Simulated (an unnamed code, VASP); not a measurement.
**Cl: VASP beside the unnamed code**

The input INCAR:

```
SYSTEM = Cl
PREC = Accurate
ENCUT = 520
EDIFF = 1E-6
ISMEAR = 1
SIGMA = 0.05
LREAL = .FALSE.
LASPH = .TRUE.
NELM = 80
ALGO = Normal
ISIF = 2
LWAVE = .FALSE.
LCHARG = .TRUE.
GGA = PS
LELF = .TRUE.
LVHAR = .TRUE.
NBANDS = 22
```

KPOINTS

```
regular mesh
0
G
  6 6 2
  0 0 0
```

Contents of POSCAR:

```
Cl
1.0
    3.1252371057     -2.0072452166      0.0000000000
    3.1252371057      2.0072452166      0.0000000000
    0.0000000000      0.0000000000      8.1465598679
Cl
4
Direct
    0.8756350467      0.1243649533      0.6074783337
    0.1243649533      0.8756350467      0.3925216663
    0.6243649533      0.3756350467      0.1074783337
    0.3756350467      0.6243649533      0.8925216663
```

Input for the unnamed code:

```yaml
crystal:
  lattice:
    - [3.1252371057, -2.0072452166, 0.0]
    - [3.1252371057, 2.0072452166, 0.0]
    - [0.0, 0.0, 8.1465598679]
  atoms:
    - { symbol: Cl, position: [0.8756350467, 0.1243649533, 0.6074783337] }
    - { symbol: Cl, position: [0.1243649533, 0.8756350467, 0.3925216663] }
    - { symbol: Cl, position: [0.6243649533, 0.3756350467, 0.1074783337] }
    - { symbol: Cl, position: [0.3756350467, 0.6243649533, 0.8925216663] }
kpoints:
  mp_grid: { grid: [6, 6, 2] }
hamiltonian:
  xc: pbesol
scf:
  occupations: { method: cold, width: 0.05 }
  n_extra_bands: 5
output:
  forces: true
  stress: true
  eigenvalues: true
```

Alike in both runs: task single point; functional PBEsol; k mesh 6 × 6 × 2; no spin polarisation.

|  | VASP | unnamed code |
| --- | --- | --- |
| version | VASP 6.6.1 | unnamed code |
| potentials or method | VASP PAW PBE potentials, release 64 (Cl) | plane waves |
| plane-wave cutoff (eV) | 520 | 420 |
| occupations | methfessel-paxton of order 1, width 0.05 eV | cold, width 0.05 eV |
| valence electrons in the cell | 28 | 28 |

|  | VASP | unnamed code | unnamed code less VASP |
| --- | --- | --- | --- |
| gap on the k mesh at the Fermi level (eV) | 2.18 | 2.13 | -0.050 |
| pressure (GPa) | -0.2 | 0.1 | +0.33 |
| traceless stress, the component that is largest in VASP (GPa) | 0.92 | 0.66 | -0.259 |
| rms of the force components (eV/Å) | 0.035 | 0.068 | +0.0327 |

VASP's potentials were made for PBE, not for PBEsol. Atom by atom the forces differ by 0.090 eV/Å (rms over components).

How long it took:

|  | VASP | unnamed code |
| --- | --- | --- |
| wall time | not given | 0.73 s |
| run on | 1 core | 4 threads |
| processor | Intel Xeon Platinum 8259CL (Skylake/Cascade Lake) | Arm Neoverse V2 |
| launch command | `mpirun -np 1 vasp_std > vasp.out` | `dft run input.yaml --threads 4 --pin off --max-ram 5529MiB --backend cpu --events-out ev --progress --plain --runs-dir out` |

Each run was timed once on a shared host, so it is rough. A run may also have computed things that aren't shown. The unnamed code was a development build. These times show the scale of the cost.
